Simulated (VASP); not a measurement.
# H4C17 in VASP: further runs

H4C17 is run at these levels: PBE; tasks: single point.

Program: VASP 6.6.1. These are calculated values, not measurements. Logs are shortened: lines on timing, memory, paths and dates and some standing lists are left out, and cuts for length are marked.

**1. The cell of the first run**

The cell holds a slab with vacuum, 21 atoms: a = 5.049 Å, b = 5.049 Å, c = 15.676 Å, α = 90.00°, β = 90.00°, γ = 60.00°.

**2. Single point, PBE, collinear spin**

Contents of INCAR:

```
SYSTEM = H4C17
PREC = Accurate
ENCUT = 520
EDIFF = 1E-6
ISMEAR = 0
SIGMA = 0.05
LREAL = .False.
LASPH = .True.
NELM = 200
ALGO = Normal
ISIF = 2
LWAVE = .False.
LCHARG = .False.
ISPIN = 2
MAGMOM = 0 0 0 0 0 0 0 0 0 0 0 0 0 0 0 0 0 0.07 0 0 0.08
LORBIT = 11
GGA = PE
NBANDS = 56
GGA_COMPAT = .False.
NELMDL = -8
```

Contents of KPOINTS:

```
regular mesh
0
Gamma
  3 3 1
  0 0 0
```

Contents of POSCAR:

```
H4C17
1.0
    5.0487420000      0.0000000000      0.0000000000
    2.5243710000      4.3723390000      0.0000000000
    0.0000000000      0.0000000000     15.6764260000
H C
4 17
Direct
    0.1666667848      0.1666666285      0.0637901139
    0.6666667848      0.1666666285      0.0637901139
    0.1666666285      0.6666667429      0.0637901139
    0.6666666285      0.6666667429      0.0637901139
    0.1666667848      0.1666666285      0.1339591052
    0.6666667848      0.1666666285      0.1339591052
    0.1666666285      0.6666667429      0.1339591052
    0.6666666285      0.6666667429      0.1339591052
   -0.1666666285      0.3333332571      0.1668292250
    0.3333333715      0.3333332571      0.1668292250
   -0.1666667848      0.8333333715      0.1668292250
    0.3333332152      0.8333333715      0.1668292250
   -0.1620051874      0.3380126747      0.2855104856
    0.3377203468      0.3336756368      0.2656153896
   -0.1663368367      0.8377321612      0.2656149431
    0.3419133261      0.8419221382      0.2631506059
    0.0176873641     -0.0189944101      0.3009405333
    0.5034673814      0.0034848625      0.2882140993
    0.0148929529      0.5149070097      0.3022938392
    0.4810010412      0.5176968209      0.3009387471
    0.1936201592      0.6936641921      0.3652516843
```

Potentials or basis: VASP PAW PBE potentials, release 64 (H, C).

The run is started by

```
$ cat potpaw_PBE.64/H/POTCAR potpaw_PBE.64/C/POTCAR > POTCAR
$ mpirun -np 1 vasp_std > vasp.out
```

OUTCAR:

```text
SYSTEM = H4C17
   PREC = Accurate
   ENCUT = 520
   EDIFF = 1E-6
   ISMEAR = 0
   LREAL = .False.
   LASPH = .True.
   NELM = 200
   ISIF = 2
   ISPIN = 2
   LORBIT = 11
   GGA = PE
   NELMDL = -8

 ion  position               nearest neighbor table
   1  0.167  0.167  0.064-   5 1.10
   2  0.667  0.167  0.064-   6 1.10
   3  0.167  0.667  0.064-   7 1.10
   4  0.667  0.667  0.064-   8 1.10
   5  0.167  0.167  0.134-   1 1.10  10 1.55  12 1.55   9 1.55
   6  0.667  0.167  0.134-   2 1.10   9 1.55  11 1.55  10 1.55
   7  0.167  0.667  0.134-   3 1.10  12 1.55  11 1.55  10 1.55
   8  0.667  0.667  0.134-   4 1.10  11 1.55  12 1.55   9 1.55
   9  0.833  0.333  0.167-   6 1.55   5 1.55   8 1.55  13 1.86
  10  0.333  0.333  0.167-   5 1.55   6 1.55   7 1.55  14 1.55
  11  0.833  0.833  0.167-   8 1.55   6 1.55   7 1.55  15 1.55
  12  0.333  0.833  0.167-  16 1.51   7 1.55   5 1.55   8 1.55
  13  0.838  0.338  0.286-  19 1.57  20 1.58  17 1.58   9 1.86
  14  0.338  0.334  0.266-  18 1.49  19 1.53  20 1.54  10 1.55
  15  0.834  0.838  0.266-  18 1.49  19 1.53  17 1.54  11 1.55
  16  0.342  0.842  0.263-  18 1.47  12 1.51  20 1.54  17 1.54  21 2.06
  17  0.018  0.981  0.301-  15 1.54  16 1.54  13 1.58  21 1.62
  18  0.503  0.003  0.288-  16 1.47  14 1.49  15 1.49
  19  0.015  0.515  0.302-  15 1.53  14 1.53  13 1.57  21 1.85
  20  0.481  0.518  0.301-  14 1.54  16 1.54  13 1.58  21 1.62
  21  0.194  0.694  0.365-  17 1.62  20 1.62  19 1.85  16 2.06

  LATTYP: Found a hexagonal cell.
 ALAT       =     5.0487421480
 C/A-ratio  =     3.1050161685

  Lattice vectors:

 A1 = (  -2.5243710000,  -4.3723390000,   0.0000000000)
 A2 = (   5.0487420000,   0.0000000000,   0.0000000000)
 A3 = (   0.0000000000,   0.0000000000,  15.6764260000)

Analysis of symmetry for initial positions (statically):
=====================================================================
 Subroutine PRICEL returns:
 Original cell was already a primitive cell.

 Routine SETGRP: Setting up the symmetry group for a
 hexagonal supercell.

 Subroutine GETGRP returns: Found  1 space group operations
 (whereof  1 operations were pure point group operations)
 out of a pool of 24 trial point group operations.

The static configuration has the point symmetry C_1 .

Analysis of symmetry for dynamics (positions and initial velocities):
=====================================================================
 Subroutine PRICEL returns:
 Original cell was already a primitive cell.

 Routine SETGRP: Setting up the symmetry group for a
 hexagonal supercell.

 Subroutine GETGRP returns: Found  1 space group operations
 (whereof  1 operations were pure point group operations)
 out of a pool of 24 trial point group operations.

The dynamic configuration has the point symmetry C_1 .

Analysis of structural, dynamic, and magnetic symmetry:
=====================================================================
 Subroutine PRICEL returns:
 Original cell was already a primitive cell.

 Routine SETGRP: Setting up the symmetry group for a
 hexagonal supercell.

 Subroutine GETGRP returns: Found  1 space group operations
 (whereof  1 operations were pure point group operations)
 out of a pool of 24 trial point group operations.

The overall configuration has the point symmetry C_1 .

 Subroutine INISYM returns: Found  1 space group operations
 (whereof  1 operations are pure point group operations),
 and found     1 'primitive' translations

----------------------------------------------------------------------------------------

                                     Primitive cell

  volume of cell :     346.0541

  direct lattice vectors                    reciprocal lattice vectors
     5.048742000  0.000000000  0.000000000     0.198069143 -0.114355268  0.000000000
     2.524371000  4.372339000  0.000000000     0.000000000  0.228710537  0.000000000
     0.000000000  0.000000000 15.676426000     0.000000000  0.000000000  0.063790050

  length of vectors
     5.048742000  5.048742148 15.676426000     0.228710544  0.228710537  0.063790050

  position of ions in fractional coordinates (direct lattice)
     0.166666785  0.166666629  0.063790114
     0.666666785  0.166666629  0.063790114
[... 81 lines left out ...]
   dimension x,y,z NGXF=    80 NGYF=   80 NGZF=  240
   ions per type =               4  17
   NGX,Y,Z   is equivalent  to a cutoff of  13.17, 13.17, 12.73 a.u.
   NGXF,Y,Z  is equivalent  to a cutoff of  26.34, 26.34, 25.45 a.u.
 SYSTEM =  H4C17
   PREC   = accura    normal or accurate (medium, high low for compatibility)
   ISTART =      0    job   : 0-new  1-cont  2-samecut
   ICHARG =      2    charge: 1-file 2-atom 10-const
   ISPIN  =      2    spin polarized calculation?
   LNONCOLLINEAR =      F non collinear calculations
   LSORBIT =      F    spin-orbit coupling
   LASPH  =      T    aspherical Exc in radial PAW
   ENCUT  =  520.0 eV  38.22 Ry    6.18 a.u.   9.39  9.39 29.15*2*pi/ulx,y,z
   NELM   =    200;   NELMIN=  2; NELMDL= -8     # of ELM steps
   EDIFF  = 0.1E-05   stopping-criterion for ELM
   LREAL  =      F    real-space projection
   EDIFFG = 0.1E-04   stopping-criterion for IOM
   NSW    =      0    number of steps for IOM
   IBRION =     -1    ionic relax: 0-MD 1-quasi-New 2-CG
   NFREE  =      0    steps in history (QN), initial steepest desc. (CG)
   ISIF   =      2    stress and relaxation
   ISYM   =      2    0-nonsym 1-usesym 2-fastsym
   POTIM  = 0.5000    time-step for ionic-motion
   TEBEG  =    0.0;   TEEND  =   0.0 temperature during run
   PSTRESS=    0.0 pullay stress
   NELECT =      72.0000    total number of electrons
   NUPDOWN=      -1.0000    fix difference up-down
   EMIN   =  10.00;   EMAX   =-10.00  energy-range for DOS
   EFERMI =   0.00;   METHOD = LEGACY
   ISMEAR =     0;   SIGMA  =   0.05  broadening in eV -4-tet -1-fermi 0-gaus
   EFERMI_NEDOS =   21; number of points for ismear=-14 and -15
   IALGO  =     38    algorithm
   IMIX   =      4    mixing-type and parameters
     AMIX     =   0.40;   BMIX     =  1.00
     AMIX_MAG =   1.60;   BMIX_MAG =  1.00
  volume/ion in A,a.u.               =      16.48       111.20
  Fermi-wavevector in a.u.,A,eV,Ry     =   0.970073  1.833172 12.803642  0.941041
  Thomas-Fermi vector in A             =   2.100178
   LORBIT       =     11    0 simple, 1 ext, 2 COOP (PROOUT), +10 PAW based schemes
   GGA     = PE    functional components
   LHFCALC =     F    Hartree Fock is set to
   AEXX    =    0.0000 exact exchange contribution
   IVDW    =     0    specifies the selected vdW correction
   LEPSILON=     F    determine dielectric tensor
   LRPA    =     F    only Hartree local field effects (RPA)
 spin polarized calculation
 Gauss-broadening in eV      SIGMA  =   0.05
  energy-cutoff  :      520.00
  volume of cell :      346.05
 maximum number of plane-waves:      9383
 NGX is ok and might be reduce to    40

 number of electron      72.0000002 magnetization       0.0000039

 number of electron      72.0000002 magnetization      -0.0000039

 Free energy of the ion-electron system (eV)
  ---------------------------------------------------
  ext. energy  EPLUGINS =         0.00000000
  ---------------------------------------------------
  free energy    TOTEN  =      -160.39169189 eV

  energy without entropy =     -160.39165942  energy(sigma->0) =     -160.39167565

 E-fermi :   0.2601     XC(G=0):  -5.2119

 val. band max:        0.1380575083   @ k =  -0.3333   0.3333   0.0000
 cond. band min:       0.3821119438   @ k =  -0.3333   0.3333   0.0000
 fundamental gap:      0.2440544354
 Fermi energy:         0.2600846481

 spin component 1

 k-point     1 :       0.0000    0.0000    0.0000
  band No.  band energies     occupation
      1     -20.9328      1.00000
      2     -18.5956      1.00000
      3     -15.9613      1.00000
      4     -15.7169      1.00000
      5     -15.2374      1.00000
      6     -14.9296      1.00000
[... 244 lines left out ...]
     47       6.7466      0.00000
     48       6.8910      0.00000
 Fermi energy:         0.2600846481

 spin component 2

 k-point     1 :       0.0000    0.0000    0.0000
  band No.  band energies     occupation
      1     -20.9328      1.00000
      2     -18.5956      1.00000
      3     -15.9613      1.00000
      4     -15.7169      1.00000
      5     -15.2374      1.00000
      6     -14.9296      1.00000
[... 244 lines left out ...]
     47       6.7479      0.00000
     48       6.8917      0.00000
 [bands above 48 left out]

------------------------ aborting loop because EDIFF is reached ----------------------------------------

  FORCE on cell =-STRESS in cart. coord.  units (eV):
  Direction    XX          YY          ZZ          XY          YZ          ZX
  --------------------------------------------------------------------------------------
  -------------------------------------------------------------------------------------
  Total       -5.4221651     -5.4390349     -2.0698889      0.0153700     -1.6928540     -2.9250568
  in kB      -25.1037882    -25.1818927     -9.5832663      0.0711606     -7.8376530    -13.5425615
  external PRESSURE =     -19.9563157 kB  Pullay stress =       0.0000000 kB

 VOLUME and BASIS-vectors are now :
 -----------------------------------------------------------------------------
  energy-cutoff  :      520.00
  volume of cell :      346.05
      direct lattice vectors                 reciprocal lattice vectors
     5.048742000  0.000000000  0.000000000     0.198069143 -0.114355268  0.000000000
     2.524371000  4.372339000  0.000000000     0.000000000  0.228710537  0.000000000
     0.000000000  0.000000000 15.676426000     0.000000000  0.000000000  0.063790050

 POSITION                                       TOTAL-FORCE (eV/Angst)
 -----------------------------------------------------------------------------------
      1.26219      0.72872      1.00000        -0.033176      0.024805     -0.141188
      3.78656      0.72872      1.00000         0.066127      0.038205     -0.146460
      2.52437      2.91489      1.00000         0.044312      0.025613     -0.125482
      5.04874      2.91489      1.00000         0.004874     -0.041095     -0.141185
      1.26219      0.72872      2.10000        -0.108729      0.150798      1.530745
      3.78656      0.72872      2.10000         0.105618      0.061015      1.559379
[... 13 lines left out ...]
      3.73531      2.26355      4.71764        -0.014388     -0.035378      0.072023
      2.72860      3.03294      5.72584        -1.034092     -0.598551     -0.157775
 -----------------------------------------------------------------------------------
    total drift:                               -0.000115     -0.000068      0.000184

  FREE ENERGIE OF THE ION-ELECTRON SYSTEM (eV)
  ---------------------------------------------------
  free  energy   TOTEN  =      -160.3916918861 eV

  energy  without entropy=     -160.3916594203  energy(sigma->0) =     -160.39167565

 total charge

# of ion       s       p       d       tot
------------------------------------------
    1        0.648   0.044   0.000   0.691
    2        0.648   0.044   0.000   0.692
    3        0.649   0.044   0.000   0.693
    4        0.648   0.044   0.000   0.691
    5        0.836   1.751   0.000   2.588
    6        0.836   1.751   0.000   2.587
[... 13 lines left out ...]
   20        0.826   1.675   0.000   2.501
   21        0.908   1.315   0.000   2.222
--------------------------------------------------
tot         16.825  28.863   0.000  45.689

 magnetization (x)

# of ion       s       p       d       tot
------------------------------------------
    1       -0.000   0.000   0.000  -0.000
    2       -0.000   0.000   0.000  -0.000
    3       -0.000   0.000   0.000  -0.000
    4       -0.000   0.000   0.000  -0.000
    5       -0.000   0.000   0.000   0.000
    6       -0.000  -0.000   0.000  -0.000
[... 13 lines left out ...]
   20        0.000   0.000   0.000   0.000
   21        0.000   0.000   0.000   0.000
--------------------------------------------------
tot          0.000   0.000   0.000   0.000
```

Run time: 7.7 min. Hardware: 1 thread of Oxide Virtual Turin-like, shared host; peak memory 0.6 GiB.

Results:

* Free energy: -160.3917 eV
* Largest force: 2.256 eV/Å
* Band gap on the k mesh: 0.24 eV
* Net moment: 0.00 μB per cell
* Valence electrons inside the program's atomic spheres: H 0.69; C 2.59, 2.46, 2.55, 2.57, 2.38, 2.62, 2.50, 2.22 (each value once)

Forces on the atoms (eV/Å):
```
H   -0.033  0.025 -0.141
H    0.066  0.038 -0.146
H    0.044  0.026 -0.125
H    0.005 -0.041 -0.141
C   -0.109  0.151  1.531
C    0.106  0.061  1.559
C   -0.062 -0.036  1.051
C    0.076 -0.170  1.531
C    0.186  0.108  0.239
C    0.110  0.255 -1.640
C    0.276 -0.031 -1.640
C    0.156  0.091 -2.249
C    0.016  0.008  0.246
C    0.049 -0.041 -0.149
C   -0.011  0.063 -0.149
C   -0.014 -0.008  0.103
C   -0.038  0.007  0.071
C    0.025  0.014 -0.020
C    0.199  0.115  0.158
C   -0.014 -0.035  0.072
C   -1.034 -0.599 -0.158
```

Caveat: the k points lie up to 0.48 Å⁻¹ apart; there is no dipole correction, which matters where the two faces differ.

**3. Single point, PBE, collinear spin**

Contents of INCAR:

```
PREC = Accurate
ENCUT = 520
EDIFF = 1E-6
ISMEAR = 0
SIGMA = 0.05
LREAL = False
LASPH = True
NELM = 200
ALGO = Normal
ISIF = 2
LWAVE = False
LCHARG = False
ISPIN = 2
MAGMOM = 0 0 0 0 0 0 0 0 0 0 0 0 0 0 0 0 0 0.07 0 0 0.08
LORBIT = 11
GGA = PE
NBANDS = 56
GGA_COMPAT = False
NELMDL = -8
```

Contents of KPOINTS:

```
regular mesh
0
Gamma
  3 3 1
```

Contents of POSCAR:

```
H4C17
1.0
    5.0487420000      0.0000000000      0.0000000000
    2.5243710000      4.3723390000      0.0000000000
    0.0000000000      0.0000000000     15.6764260000
H C
4 17
Direct
    0.1666667848      0.1666666285      0.0637901139
    0.6666667848      0.1666666285      0.0637901139
    0.1666666285      0.6666667429      0.0637901139
    0.6666666285      0.6666667429      0.0637901139
    0.1666667848      0.1666666285      0.1339591052
    0.6666667848      0.1666666285      0.1339591052
    0.1666666285      0.6666667429      0.1339591052
    0.6666666285      0.6666667429      0.1339591052
   -0.1666666285      0.3333332571      0.1668292250
    0.3333333715      0.3333332571      0.1668292250
   -0.1666667848      0.8333333715      0.1668292250
    0.3333332152      0.8333333715      0.1668292250
   -0.1625905052      0.3374379251      0.2822232568
    0.3346349484      0.3358973309      0.2676037255
   -0.1641272180      0.8346502867      0.2676053202
    0.3421498531      0.8421641140      0.2618239642
    0.0184660174     -0.0177118014      0.3001455817
    0.5028751968      0.0028973051      0.2888432606
    0.0088397284      0.5088608180      0.3004563030
    0.4822843921      0.5184794683      0.3001412439
    0.2223434808      0.7224188243      0.3677594625
```

Potentials or basis: VASP PAW PBE potentials, release 64 (H, C).

The run is started by

```
$ cat potpaw_PBE.64/H/POTCAR potpaw_PBE.64/C/POTCAR > POTCAR
$ mpirun -np 1 vasp_std > vasp.out
```

Wall time 11 min (1 thread of Oxide Virtual Turin-like, shared host); peak memory 0.6 GiB.

Results (log left out):

```yaml
Free_energy: -160.0085 eV
Largest_force: 2.742 eV/Å
Band_gap_on_the_k_mesh: 0.56 eV
Net_moment: 0.00 μB per cell
Valence_electrons_inside_the_program's_atomic_spheres: H 0.69; C 2.59, 2.47, 2.54, 2.58, 2.42, 2.63, 2.51, 2.55, 2.48, 2.21 (each value once)
```

Forces in eV/Å, atoms in the order of the input:
```
H   -0.027  0.022 -0.136
H    0.039  0.022 -0.154
H    0.044  0.025 -0.109
H    0.005 -0.034 -0.136
C   -0.077  0.190  1.472
C    0.106  0.061  1.584
C   -0.097 -0.056  1.170
C    0.126 -0.162  1.473
C    0.006  0.004  0.156
C    0.064  0.193 -1.367
C    0.199 -0.041 -1.366
C    0.200  0.116 -2.732
C    0.029  0.015  0.186
C    0.075 -0.011 -0.152
C    0.029  0.071 -0.153
C    0.031  0.018  0.091
C    0.009  0.011  0.031
C    0.069  0.040 -0.096
C    0.184  0.106  0.162
C    0.011  0.005  0.034
C   -1.024 -0.594  0.041
```

Levels at points of the mesh, in eV from the valence-band top:
Spin up:
| k point | band 33 | band 34 | band 35 | band 36 | band 37 | band 38 | band 39 | band 40 |
| --- | --- | --- | --- | --- | --- | --- | --- | --- |
| (0.00, 0.00, 0.00) | -1.51 | -1.18 | -0.91 | -0.86 | 0.63 | 2.12 | 2.78 | 3.99 |
Spin down:
```tsv
k point	band 33	band 34	band 35	band 36	band 37	band 38	band 39	band 40
(0.00, 0.00, 0.00)	-1.51	-1.18	-0.91	-0.86	0.63	2.12	2.78	3.99
```

Caveat: the k points lie up to 0.48 Å⁻¹ apart; there is no dipole correction, which matters where the two faces differ.

(Continued in part 2 of 2.)
